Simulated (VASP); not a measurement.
# YbSe2 (Fm-3m) in VASP: notebook

The runs below take YbSe2 through single point, with LDA, PBE, revPBE.

Program: VASP 6.6.1. These are calculated values, not measurements. Logs are shortened: lines on timing, memory, paths and dates and some standing lists are left out, and cuts for length are marked.

### Step 1. The cell of the first run

Symmetry: Fm-3m, No. 225, cubic system. Conventional cell: a = 6.817 Å, b = 6.817 Å, c = 6.817 Å, α = 90.00°, β = 90.00°, γ = 90.00°. Within 3.9 Å of Yb (site symmetry m-3m) lie 8 Se at 2.95 Å. Within 3.9 Å of Se (site symmetry -43m) lie 4 Yb at 2.95 Å and 6 Se at 3.41 Å.

### Step 2. Single point, LDA, collinear spin

INCAR

```
ALGO = Normal
EDIFF = 1E-7
ENCUT = 520
GGA = CA
ISIF = 2
ISMEAR = 0
ISPIN = 2
LASPH = True
LCHARG = False
LMAXMIX = 6
LORBIT = 11
LREAL = False
LWAVE = False
MAGMOM = 0.05 0 0
NBANDS = 29
NELM = 150
PREC = Accurate
SIGMA = 0.05
```

KPOINTS

```
k-points
0
Gamma
  10 10 10
```

POSCAR

```
YbSe2
1.0
    0.0000000000      3.4085997213      3.4085997213
    3.4085997213      0.0000000000      3.4085997213
    3.4085997213      3.4085997213      0.0000000000
Yb Se
1 2
Direct
    0.0000000000      0.0000000000      0.0000000000
    0.2500000000      0.2500000000      0.2500000000
    0.7500000000      0.7500000000      0.7500000000
```

Potentials or basis: VASP PAW PBE potentials, release 64 (Yb, Se).

Command:

```bash
$ cat potpaw_PBE.64/Yb/POTCAR potpaw_PBE.64/Se/POTCAR > POTCAR
$ mpirun -np 1 vasp_std > vasp.out
```

OUTCAR:

```text
EDIFF = 1E-7
   ENCUT = 520
   GGA = CA
   ISIF = 2
   ISMEAR = 0
   ISPIN = 2
   LASPH = True
   LORBIT = 11
   LREAL = False
   NELM = 150
   PREC = Accurate

 ion  position               nearest neighbor table
   1  0.000  0.000  0.000-   3 2.95   3 2.95   3 2.95   2 2.95   3 2.95   2 2.95   2 2.95   2 2.95

   2  0.250  0.250  0.250-   1 2.95   1 2.95   1 2.95   1 2.95
   3  0.750  0.750  0.750-   1 2.95   1 2.95   1 2.95   1 2.95

  LATTYP: Found a face centered cubic cell.
 ALAT       =     6.8171994426

  Lattice vectors:

 A1 = (   0.0000000000,   3.4085997213,   3.4085997213)
 A2 = (   3.4085997213,   0.0000000000,   3.4085997213)
 A3 = (   3.4085997213,   3.4085997213,   0.0000000000)

Analysis of symmetry for initial positions (statically):
=====================================================================
 Subroutine PRICEL returns:
 Original cell was already a primitive cell.

 Routine SETGRP: Setting up the symmetry group for a
 face centered cubic supercell.

 Subroutine GETGRP returns: Found 48 space group operations
 (whereof 48 operations were pure point group operations)
 out of a pool of 48 trial point group operations.

The static configuration has the point symmetry O_h .

Analysis of symmetry for dynamics (positions and initial velocities):
=====================================================================
 Subroutine PRICEL returns:
 Original cell was already a primitive cell.

 Routine SETGRP: Setting up the symmetry group for a
 face centered cubic supercell.

 Subroutine GETGRP returns: Found 48 space group operations
 (whereof 48 operations were pure point group operations)
 out of a pool of 48 trial point group operations.

The dynamic configuration has the point symmetry O_h .

Analysis of structural, dynamic, and magnetic symmetry:
=====================================================================
 Subroutine PRICEL returns:
 Original cell was already a primitive cell.

 Routine SETGRP: Setting up the symmetry group for a
 face centered cubic supercell.

 Subroutine GETGRP returns: Found 48 space group operations
 (whereof 48 operations were pure point group operations)
 out of a pool of 48 trial point group operations.

The overall configuration has the point symmetry O_h .

 Subroutine INISYM returns: Found 48 space group operations
 (whereof 48 operations are pure point group operations),
 and found     1 'primitive' translations

----------------------------------------------------------------------------------------

                                     Primitive cell

  volume of cell :      79.2060

  direct lattice vectors                    reciprocal lattice vectors
     0.000000000  3.408599721  3.408599721    -0.146687802  0.146687802  0.146687802
     3.408599721  0.000000000  3.408599721     0.146687802 -0.146687802  0.146687802
     3.408599721  3.408599721  0.000000000     0.146687802  0.146687802 -0.146687802

  length of vectors
     4.820487955  4.820487955  4.820487955     0.254070725  0.254070725  0.254070725

  position of ions in fractional coordinates (direct lattice)
     0.000000000  0.000000000  0.000000000
     0.250000000  0.250000000  0.250000000
     0.750000000  0.750000000  0.750000000

  ion indices of the primitive-cell ions
   primitive index   ion index
                 1           1
                 2           2
                 3           3

----------------------------------------------------------------------------------------

 KPOINTS: k-points

Automatic generation of k-mesh.
 Grid dimensions read from file:
 generate k-points for:   10   10   10

 Generating k-lattice:

  Cartesian coordinates                     Fractional coordinates (reciprocal lattice)
    -0.014668780  0.014668780  0.014668780     0.100000000  0.000000000  0.000000000
     0.014668780 -0.014668780  0.014668780     0.000000000  0.100000000  0.000000000
     0.014668780  0.014668780 -0.014668780     0.000000000  0.000000000  0.100000000

  Length of vectors
     0.025407073  0.025407073  0.025407073

  Shift w.r.t. Gamma in fractional coordinates (k-lattice)
     0.000000000  0.000000000  0.000000000

 Subroutine IBZKPT returns following result:
 ===========================================

 Found     47 irreducible k-points:

 Following reciprocal coordinates:
            Coordinates               Weight
  0.000000  0.000000  0.000000      1.000000
  0.100000  0.000000  0.000000      8.000000
  0.200000  0.000000  0.000000      8.000000
  0.300000  0.000000  0.000000      8.000000
  0.400000  0.000000  0.000000      8.000000
  0.500000  0.000000  0.000000      4.000000
[... 16 lines left out ...]
  0.300000  0.300000  0.000000      6.000000
  0.400000  0.300000  0.000000     24.000000
 [... further k-points ...]
   k-points           NKPTS =     47   k-points in BZ     NKDIM =     47   number of bands    NBANDS=     29
   number of dos      NEDOS =    301   number of ions     NIONS =      3
   total plane-waves  NPLWV =  46656
   dimension x,y,z NGX =    36 NGY =   36 NGZ =   36
   dimension x,y,z NGXF=    72 NGYF=   72 NGZF=   72
   ions per type =               1   2
   NGX,Y,Z   is equivalent  to a cutoff of  12.42, 12.42, 12.42 a.u.
   NGXF,Y,Z  is equivalent  to a cutoff of  24.83, 24.83, 24.83 a.u.
 SYSTEM =  unknown system
   PREC   = accura    normal or accurate (medium, high low for compatibility)
   ISTART =      0    job   : 0-new  1-cont  2-samecut
   ICHARG =      2    charge: 1-file 2-atom 10-const
   ISPIN  =      2    spin polarized calculation?
   LNONCOLLINEAR =      F non collinear calculations
   LSORBIT =      F    spin-orbit coupling
   LASPH  =      T    aspherical Exc in radial PAW
   ENCUT  =  520.0 eV  38.22 Ry    6.18 a.u.   8.96  8.96  8.96*2*pi/ulx,y,z
   NELM   =    150;   NELMIN=  2; NELMDL= -5     # of ELM steps
   EDIFF  = 0.1E-06   stopping-criterion for ELM
   LREAL  =      F    real-space projection
   EDIFFG = 0.1E-05   stopping-criterion for IOM
   NSW    =      0    number of steps for IOM
   IBRION =     -1    ionic relax: 0-MD 1-quasi-New 2-CG
   NFREE  =      0    steps in history (QN), initial steepest desc. (CG)
   ISIF   =      2    stress and relaxation
   ISYM   =      2    0-nonsym 1-usesym 2-fastsym
   POTIM  = 0.5000    time-step for ionic-motion
   TEBEG  =    0.0;   TEEND  =   0.0 temperature during run
   PSTRESS=    0.0 pullay stress
   NELECT =      36.0000    total number of electrons
   NUPDOWN=      -1.0000    fix difference up-down
   EMIN   =  10.00;   EMAX   =-10.00  energy-range for DOS
   EFERMI =   0.00;   METHOD = LEGACY
   ISMEAR =     0;   SIGMA  =   0.05  broadening in eV -4-tet -1-fermi 0-gaus
   EFERMI_NEDOS =   21; number of points for ismear=-14 and -15
   IALGO  =     38    algorithm
   IMIX   =      4    mixing-type and parameters
     AMIX     =   0.40;   BMIX     =  1.00
     AMIX_MAG =   1.60;   BMIX_MAG =  1.00
  volume/ion in A,a.u.               =      26.40       178.17
  Fermi-wavevector in a.u.,A,eV,Ry     =   1.258702  2.378602 21.556135  1.584331
  Thomas-Fermi vector in A             =   2.392299
   LORBIT       =     11    0 simple, 1 ext, 2 COOP (PROOUT), +10 PAW based schemes
   GGA     = CA    functional components
   LHFCALC =     F    Hartree Fock is set to
   AEXX    =    0.0000 exact exchange contribution
   IVDW    =     0    specifies the selected vdW correction
   LEPSILON=     F    determine dielectric tensor
   LRPA    =     F    only Hartree local field effects (RPA)
 spin polarized calculation
 Gauss-broadening in eV      SIGMA  =   0.05
  energy-cutoff  :      520.00
  volume of cell :       79.21
 maximum number of plane-waves:      2162
   NGX = 17   NGY = 17   NGZ = 17

 number of electron      35.9999995 magnetization      -0.0312373

 number of electron      35.9999995 magnetization       0.0021922

 Free energy of the ion-electron system (eV)
  ---------------------------------------------------
  ext. energy  EPLUGINS =         0.00000000
  ---------------------------------------------------
  free energy    TOTEN  =       -15.85773987 eV

  energy without entropy =      -15.84955612  energy(sigma->0) =      -15.85364800

 E-fermi :   1.8700     XC(G=0):  -9.9204

 val. band max:        1.8638848065   @ k =   0.4000   0.3000   0.0000
 cond. band min:       1.8708845981   @ k =  -0.4000   0.4000   0.2000
 fundamental gap:      0.0069997916
 Fermi energy:         1.8699928658

 spin component 1

 k-point     1 :       0.0000    0.0000    0.0000
  band No.  band energies     occupation
      1     -49.0470      1.00000
      2     -21.4570      1.00000
      3     -21.4570      1.00000
      4     -21.4570      1.00000
      5     -11.2326      1.00000
      6      -9.0171      1.00000
[... 21 lines left out ...]
     28       9.9784      0.00000
     29      11.5874      0.00000

 k-point     2 :       0.1000    0.0000    0.0000
  band No.  band energies     occupation
      1     -49.0470      1.00000
      2     -21.4616      1.00000
      3     -21.4576      1.00000
      4     -21.4576      1.00000
      5     -11.1698      1.00000
      6      -9.0851      1.00000
[... 21 lines left out ...]
     28      10.2606      0.00000
     29      12.1828      0.00000

 k-point     3 :       0.2000    0.0000    0.0000
  band No.  band energies     occupation
      1     -49.0469      1.00000
      2     -21.4736      1.00000
      3     -21.4590      1.00000
      4     -21.4590      1.00000
      5     -10.9929      1.00000
      6      -9.2662      1.00000
[... 638 lines left out ...]
      5     -10.5995      1.00000
      6      -9.5562      1.00000
[... 21 lines left out ...]
     28      12.3711      0.00000
     29      12.3711      0.00000

 k-point    24 :       0.4000    0.3000    0.0000
  band No.  band energies     occupation
      1     -49.0465      1.00000
      2     -21.4975      1.00000
      3     -21.4693      1.00000
      4     -21.4676      1.00000
      5     -10.4176      1.00000
      6      -9.6806      1.00000
[... 21 lines left out ...]
     28      12.1537      0.00000
     29      12.9191      0.00000

 [... further k-points ...]

 spin component 2

 k-point     1 :       0.0000    0.0000    0.0000
  band No.  band energies     occupation
      1     -49.0465      1.00000
      2     -21.4566      1.00000
      3     -21.4566      1.00000
      4     -21.4566      1.00000
      5     -11.2323      1.00000
      6      -9.0168      1.00000
[... 21 lines left out ...]
     28       9.9786      0.00000
     29      11.5875      0.00000

 k-point     2 :       0.1000    0.0000    0.0000
  band No.  band energies     occupation
      1     -49.0464      1.00000
      2     -21.4613      1.00000
      3     -21.4572      1.00000
      4     -21.4572      1.00000
      5     -11.1695      1.00000
      6      -9.0849      1.00000
[... 21 lines left out ...]
     28      10.2608      0.00000
     29      12.1829      0.00000

 k-point     3 :       0.2000    0.0000    0.0000
  band No.  band energies     occupation
      1     -49.0463      1.00000
      2     -21.4732      1.00000
      3     -21.4587      1.00000
      4     -21.4587      1.00000
      5     -10.9926      1.00000
      6      -9.2659      1.00000
[... 638 lines left out ...]
      5     -10.5992      1.00000
      6      -9.5559      1.00000
[... 21 lines left out ...]
     28      12.3713      0.00000
     29      12.3713      0.00000

 k-point    24 :       0.4000    0.3000    0.0000
  band No.  band energies     occupation
      1     -49.0460      1.00000
      2     -21.4971      1.00000
      3     -21.4690      1.00000
      4     -21.4672      1.00000
      5     -10.4174      1.00000
      6      -9.6803      1.00000
[... 21 lines left out ...]
     28      12.1538      0.00000
     29      12.9282      0.00000

 [... further k-points ...]

------------------------ aborting loop because EDIFF is reached ----------------------------------------

  FORCE on cell =-STRESS in cart. coord.  units (eV):
  Direction    XX          YY          ZZ          XY          YZ          ZX
  --------------------------------------------------------------------------------------
  -------------------------------------------------------------------------------------
  Total       -2.3501314     -2.3501314     -2.3501314      0.0000000     -0.0000000      0.0000000
  in kB      -47.5384167    -47.5384167    -47.5384167      0.0000000     -0.0000000      0.0000000
  external PRESSURE =     -47.5384167 kB  Pullay stress =       0.0000000 kB

 VOLUME and BASIS-vectors are now :
 -----------------------------------------------------------------------------
  energy-cutoff  :      520.00
  volume of cell :       79.21
      direct lattice vectors                 reciprocal lattice vectors
     0.000000000  3.408599721  3.408599721    -0.146687802  0.146687802  0.146687802
     3.408599721  0.000000000  3.408599721     0.146687802 -0.146687802  0.146687802
     3.408599721  3.408599721  0.000000000     0.146687802  0.146687802 -0.146687802

 POSITION                                       TOTAL-FORCE (eV/Angst)
 -----------------------------------------------------------------------------------
      0.00000      0.00000      0.00000         0.000000      0.000000     -0.000000
      1.70430      1.70430      1.70430         0.000000      0.000000     -0.000000
      5.11290      5.11290      5.11290        -0.000000     -0.000000      0.000000
 -----------------------------------------------------------------------------------
    total drift:                               -0.000000      0.000000      0.000000

  FREE ENERGIE OF THE ION-ELECTRON SYSTEM (eV)
  ---------------------------------------------------
  free  energy   TOTEN  =       -15.8577398712 eV

  energy  without entropy=      -15.8495561220  energy(sigma->0) =      -15.85364800

 total charge

# of ion       s       p       d       f       tot
--------------------------------------------------
    1        2.131   5.990   0.405  13.465  21.991
    2        1.479   2.291   0.019   0.000   3.789
    3        1.479   2.291   0.019   0.000   3.789
--------------------------------------------------
tot          5.089  10.572   0.443  13.465  29.569

 magnetization (x)

# of ion       s       p       d       f       tot
--------------------------------------------------
    1        0.000  -0.000   0.000   0.001   0.001
    2        0.000   0.000   0.000   0.000   0.000
    3        0.000   0.000   0.000   0.000   0.000
--------------------------------------------------
tot          0.000   0.000   0.000   0.001   0.001
```

It took 9.4 min on 1 thread of Oxide Virtual Turin-like, shared host; peak memory 0.29 GiB.

What came out:

* Free energy: -15.8577 eV
* Pressure: -4.8 GPa
* Band gap on the k mesh: zero (filled and empty bands overlap)
* Net moment: 0.00 μB per cell
* Valence electrons inside the program's atomic spheres: Yb 21.99; Se 3.79

Caveat: the cell stands under tension; the PAW data sets were made with another functional, which shifts forces and pressure a little; spin-orbit coupling is left out, which moves the levels of the heavy elements. With open d or f shells a metallic result of LDA can be an artefact of self-interaction; +U or a hybrid may open a gap.

### Step 3. Single point, PBE, collinear spin (26.93 Å³/atom)

This run uses another cell than the first one, of 26.93 Å³/atom.

INCAR

```
PREC = Accurate
ENCUT = 520
EDIFF = 1E-6
ISMEAR = 0
SIGMA = 0.05
LREAL = F
LASPH = T
NELM = 150
ALGO = Normal
ISIF = 2
LWAVE = F
LCHARG = F
ISPIN = 2
MAGMOM = 0.05 0 0
LORBIT = 11
LMAXMIX = 6
GGA = PE
NBANDS = 29
```

KPOINTS

```
regular mesh
0
Gamma
  10 10 10
```

POSCAR

```
YbSe2
1.0
    0.0000000000      3.4311738873      3.4311738873
    3.4311738873      0.0000000000      3.4311738873
    3.4311738873      3.4311738873      0.0000000000
Yb Se
1 2
Direct
    0.0000000000      0.0000000000      0.0000000000
    0.2500000000      0.2500000000      0.2500000000
    0.7500000000      0.7500000000      0.7500000000
```

Potentials or basis: VASP PAW PBE potentials, release 64 (Yb, Se).

Command:

```bash
$ cat potpaw_PBE.64/Yb/POTCAR potpaw_PBE.64/Se/POTCAR > POTCAR
$ mpirun -np 1 vasp_std > vasp.out
```

It took 12 min on 1 thread of Oxide Virtual Turin-like, shared host; peak memory 0.34 GiB.

It converged, with:

* Free energy: -13.8199 eV
* Pressure: -0.9 GPa
* Net moment: 0.05 μB per cell
* Site moments: Yb +0.03; Se +0.01 μB
* Valence electrons inside the program's atomic spheres: Yb 22.00; Se 3.80

Levels at points of the mesh, in eV from the Fermi level:
Spin up:
```csv
k point,band 14,band 15,band 16,band 17,band 18,band 19,band 20,band 21,band 22,band 23
"(0.00, 0.00, 0.00)",-0.41,-0.41,-0.41,0.41,0.41,0.41,3.41,3.41,4.09,6.02
"(0.50, 0.00, 0.00)",-0.41,-0.41,-0.41,-0.30,-0.27,-0.27,4.13,4.13,5.42,6.91
"(0.50, 0.50, 0.00)",-0.38,-0.37,-0.37,-0.08,-0.08,1.29,2.44,4.94,5.33,6.17
```
Spin down:
```csv
k point,band 15,band 16,band 17,band 18,band 19,band 20,band 21,band 22
"(0.00, 0.00, 0.00)",-0.40,-0.38,0.43,0.43,0.43,3.42,3.42,4.09
"(0.50, 0.00, 0.00)",-0.39,-0.39,-0.26,-0.25,-0.25,4.14,4.14,5.43
"(0.50, 0.50, 0.00)",-0.35,-0.35,-0.07,-0.07,1.30,2.44,4.94,5.33
```

Caveat: spin-orbit coupling is left out, which moves the levels of the heavy elements.

(Part 1 of 2 ends here.)
